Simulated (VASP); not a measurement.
# VGa7As8 (a cell with a defect) in VASP: single point with PBEsol

Aim: the single point of VGa7As8 (a cell with a defect) with PBEsol.

Program: VASP 6.6.1. These are calculated values, not measurements. Logs are shortened: lines on timing, memory, paths and dates and some standing lists are left out, and cuts for length are marked.

**1. The cell of the first run**

The cell holds a defect, 16 atoms: a = 7.978 Å, b = 6.909 Å, c = 6.570 Å, α = 90.00°, β = 90.00°, γ = 90.00°.

**2. Single point, PBEsol**

Input file INCAR:

```
PREC = Accurate ; ENCUT = 400
EDIFF = 1E-6 ; ISMEAR = -1
SIGMA = 0.05 ; LREAL = False
LASPH = True ; NELM = 120
ALGO = Normal ; ISIF = 2
LWAVE = False ; LCHARG = True
GGA = PS ; LELF = True
LVHAR = True ; NBANDS = 86
GGA_COMPAT = False
```

Input file KPOINTS:

```
Automatic mesh
0
Gamma
  2 2 2
  0.5 0.5 0.5
```

Input file POSCAR:

```
VGa7As8
1.0
    7.9778500000      0.0000000000      0.0000000000
   -0.0000010000      6.9090220000      0.0000000000
    0.0000000000      0.0000000000      6.5704770000
Ga V As
7 1 8
Direct
    0.9960210000      0.3344260000      0.9945760000
    0.4973130000      0.3283930000      0.0067770000
    0.2520650000      0.8259770000      0.9990730000
    0.7558620000      0.8313180000      0.0002180000
    0.2535690000      0.1713600000      0.4998860000
    0.0075960000      0.6628280000      0.5082300000
    0.7472210000      0.1673790000      0.5013360000
    0.5025770000      0.6629560000      0.4947600000
    0.9938220000      0.3380470000      0.3698760000
    0.4999000000      0.3309110000      0.3611510000
    0.2478190000      0.8258290000      0.3736060000
    0.7535880000      0.8365140000      0.3646880000
    0.2537050000      0.1642410000      0.8692000000
    0.9976680000      0.6656050000      0.8743830000
    0.7494020000      0.1698120000      0.8775420000
    0.4952220000      0.6689010000      0.8645140000
```

Potentials or basis: VASP PAW PBE potentials, release 64 (Ga_d, V_sv, As).

On the command line:

```console
$ cat potpaw_PBE.64/Ga_d/POTCAR potpaw_PBE.64/V_sv/POTCAR potpaw_PBE.64/As/POTCAR > POTCAR
$ mpirun -np 1 vasp_std > vasp.out
```

OUTCAR:

```text
PREC = Accurate
   ENCUT = 400
   EDIFF = 1E-6
   ISMEAR = -1
   LREAL = False
   LASPH = True
   NELM = 120
   ISIF = 2
   GGA = PS

 ion  position               nearest neighbor table
   1  0.996  0.334  0.995-  15 2.40  14 2.42   9 2.47  13 2.51
   2  0.497  0.328  0.007-  10 2.33  13 2.42  15 2.44  16 2.53
   3  0.252  0.826  0.999-  16 2.39  14 2.45  11 2.46  13 2.49
   4  0.756  0.831  0.000-  14 2.39  12 2.40  15 2.47  16 2.53
   5  0.254  0.171  0.500-  13 2.43  10 2.43   9 2.52  11 2.53
   6  0.008  0.663  0.508-  11 2.39  14 2.41   9 2.42  12 2.54
[... 8 lines left out ...]
  15  0.749  0.170  0.878-   1 2.40   2 2.44   7 2.47   4 2.47
  16  0.495  0.669  0.865-   3 2.39   8 2.43   4 2.53   2 2.53

  LATTYP: Found a simple orthorhombic cell.
 ALAT       =     6.5704770000
 B/A-ratio  =     1.0515251785
 C/A-ratio  =     1.2141964731

  Lattice vectors:

 A1 = (   0.0000000000,   0.0000000000,  -6.5704770000)
 A2 = (  -0.0000010000,   6.9090220000,   0.0000000000)
 A3 = (   7.9778500000,   0.0000000000,   0.0000000000)

Analysis of symmetry for initial positions (statically):
=====================================================================
 Subroutine PRICEL returns:
 Original cell was already a primitive cell.

 Routine SETGRP: Setting up the symmetry group for a
 simple orthorhombic supercell.

 Subroutine GETGRP returns: Found  1 space group operations
 (whereof  1 operations were pure point group operations)
 out of a pool of  8 trial point group operations.

The static configuration has the point symmetry C_1 .

Analysis of symmetry for dynamics (positions and initial velocities):
=====================================================================
 Subroutine PRICEL returns:
 Original cell was already a primitive cell.

 Routine SETGRP: Setting up the symmetry group for a
 simple orthorhombic supercell.

 Subroutine GETGRP returns: Found  1 space group operations
 (whereof  1 operations were pure point group operations)
 out of a pool of  8 trial point group operations.

The dynamic configuration has the point symmetry C_1 .

 Subroutine INISYM returns: Found  1 space group operations
 (whereof  1 operations are pure point group operations),
 and found     1 'primitive' translations

----------------------------------------------------------------------------------------

[... 95 lines left out ...]
   LSORBIT =      F    spin-orbit coupling
   LASPH  =      T    aspherical Exc in radial PAW
   ENCUT  =  400.0 eV  29.40 Ry    5.42 a.u.  13.01 11.27 10.71*2*pi/ulx,y,z
   NELM   =    120;   NELMIN=  2; NELMDL= -5     # of ELM steps
   EDIFF  = 0.1E-05   stopping-criterion for ELM
   LREAL  =      F    real-space projection
[... 7 lines left out ...]
   TEBEG  =    0.0;   TEEND  =   0.0 temperature during run
   PSTRESS=    0.0 pullay stress
   NELECT =     144.0000    total number of electrons
   NUPDOWN=      -1.0000    fix difference up-down
   EMIN   =  10.00;   EMAX   =-10.00  energy-range for DOS
   EFERMI =   0.00;   METHOD = LEGACY
   ISMEAR =    -1;   SIGMA  =   0.05  broadening in eV -4-tet -1-fermi 0-gaus
   EFERMI_NEDOS =   21; number of points for ismear=-14 and -15
   IALGO  =     38    algorithm
   IMIX   =      4    mixing-type and parameters
     AMIX     =   0.40;   BMIX     =  1.00
     AMIX_MAG =   1.60;   BMIX_MAG =  1.00
  volume/ion in A,a.u.               =      22.63       152.75
  Fermi-wavevector in a.u.,A,eV,Ry     =   1.203823  2.274895 19.717416  1.449189
  Thomas-Fermi vector in A             =   2.339565
   LORBIT       =      0    0 simple, 1 ext, 2 COOP (PROOUT), +10 PAW based schemes
   GGA     = PS    functional components
   LHFCALC =     F    Hartree Fock is set to
   AEXX    =    0.0000 exact exchange contribution
   IVDW    =     0    specifies the selected vdW correction
   LEPSILON=     F    determine dielectric tensor
   LRPA    =     F    only Hartree local field effects (RPA)
 non-spin polarized calculation
  energy-cutoff  :      400.00
  volume of cell :      362.16
 maximum number of plane-waves:      6568
 NGX is ok and might be reduce to    54

 number of electron     144.0000020 magnetization

 Free energy of the ion-electron system (eV)
  ---------------------------------------------------
  ext. energy  EPLUGINS =         0.00000000
  ---------------------------------------------------
  free energy    TOTEN  =       -76.62182878 eV

  energy without entropy =      -76.52032913  energy(sigma->0) =      -76.57107896

 E-fermi :   4.3669     XC(G=0):  -9.7761

 val. band max:        4.3635890394   @ k =  -0.2500   0.2500  -0.2500
 cond. band min:       4.3915415643   @ k =   0.2500   0.2500   0.2500
 fundamental gap:      0.0279525249
 Fermi energy:         4.3669131205

 k-point     1 :       0.2500    0.2500    0.2500
  band No.  band energies     occupation
      1     -59.9093      2.00000
      2     -33.9535      2.00000
      3     -33.8872      2.00000
      4     -33.8576      2.00000
      5     -11.0933      2.00000
      6     -11.0768      2.00000
[... 337 lines left out ...]
     83       7.2380      0.00000
     84       7.4362      0.00000
 [bands above 84 left out]

------------------------ aborting loop because EDIFF is reached ----------------------------------------

  FORCE on cell =-STRESS in cart. coord.  units (eV):
  Direction    XX          YY          ZZ          XY          YZ          ZX
  --------------------------------------------------------------------------------------
  -------------------------------------------------------------------------------------
  Total       -1.6458792     -0.9126983      3.0246207      0.6301039      0.6308053     -0.9744206
  in kB       -7.2813046     -4.0377412     13.3808024      2.7875546      2.7906578     -4.3107982
  external PRESSURE =       0.6872522 kB  Pullay stress =       0.0000000 kB

 VOLUME and BASIS-vectors are now :
 -----------------------------------------------------------------------------
  energy-cutoff  :      400.00
  volume of cell :      362.16
      direct lattice vectors                 reciprocal lattice vectors
     7.977850000  0.000000000  0.000000000     0.125347055  0.000000018  0.000000000
    -0.000001000  6.909022000  0.000000000     0.000000000  0.144738286  0.000000000
     0.000000000  0.000000000  6.570477000     0.000000000  0.000000000  0.152195952

 POSITION                                       TOTAL-FORCE (eV/Angst)
 -----------------------------------------------------------------------------------
      7.94611      2.31056      6.53484         0.508968     -0.191971      0.146686
      3.96749      2.26887      0.04453         0.072967      0.283753     -1.081650
      2.01094      5.70669      6.56439        -0.366146      0.362769      0.108347
      6.03015      5.74359      0.00143        -0.583452      0.220594     -0.369400
      2.02294      1.18393      3.28449        -0.525962     -0.228149     -0.342484
      0.06060      4.57949      3.33931        -0.675022      0.085968     -0.330893
[... 8 lines left out ...]
      5.97862      1.17323      5.76587        -0.202082     -0.319376     -0.334991
      3.95081      4.62145      5.68027         0.658505     -0.411774     -0.190253
 -----------------------------------------------------------------------------------
    total drift:                               -0.001903     -0.001548      0.003265

  FREE ENERGIE OF THE ION-ELECTRON SYSTEM (eV)
  ---------------------------------------------------
  free  energy   TOTEN  =       -76.6218287822 eV

  energy  without entropy=      -76.5203291328  energy(sigma->0) =      -76.57107896
```

stdout:

```text
POSCAR found type information on POSCAR GaV As
 POSCAR found :  3 types and      16 ions
 scaLAPACK will be used
 -----------------------------------------------------------------------------
|                                                                             |
|                                                                             |
|     You enforced a specific xc type in the INCAR file but a different       |
|     I HOPE YOU KNOW WHAT YOU ARE DOING!                                     |
|                                                                             |
 -----------------------------------------------------------------------------

 LDA part: xc-table for (Slater+PW92), standard interpolation
 POSCAR, INCAR and KPOINTS ok, starting setup
 FFT: planning ... GRIDC
 FFT: planning ... GRID_SOFT
 FFT: planning ... GRID
 WAVECAR not read
 entering main loop
```

Run time: 4.4 min. Hardware: 1 thread of Intel Xeon (Emerald Rapids), shared host; peak memory 0.37 GiB.

What came out:

```yaml
Free_energy: -76.6218 eV
Pressure: 0.1 GPa
Largest_force: 1.372 eV/Å
Band_gap_on_the_k_mesh: 0.03 eV
```

Forces on the atoms (eV/Å):
```
Ga   0.509 -0.192  0.147
Ga   0.073  0.284 -1.082
Ga  -0.366  0.363  0.108
Ga  -0.583  0.221 -0.369
Ga  -0.526 -0.228 -0.342
Ga  -0.675  0.086 -0.331
Ga   0.137 -0.007  0.062
V    0.040  0.317 -0.574
As   0.419 -0.320  0.119
As   0.063  0.548  1.256
As   0.990  0.251  0.176
As  -0.417 -0.570  0.981
As  -0.486  0.002  0.381
As   0.366 -0.024 -0.007
As  -0.202 -0.319 -0.335
As   0.659 -0.412 -0.190
```

Stress tensor (GPa, compression positive):
```
-0.73  0.28 -0.43
 0.28 -0.40  0.28
-0.43  0.28  1.34
```

Caveat: the PAW data sets were made with another functional, which shifts forces and pressure a little.
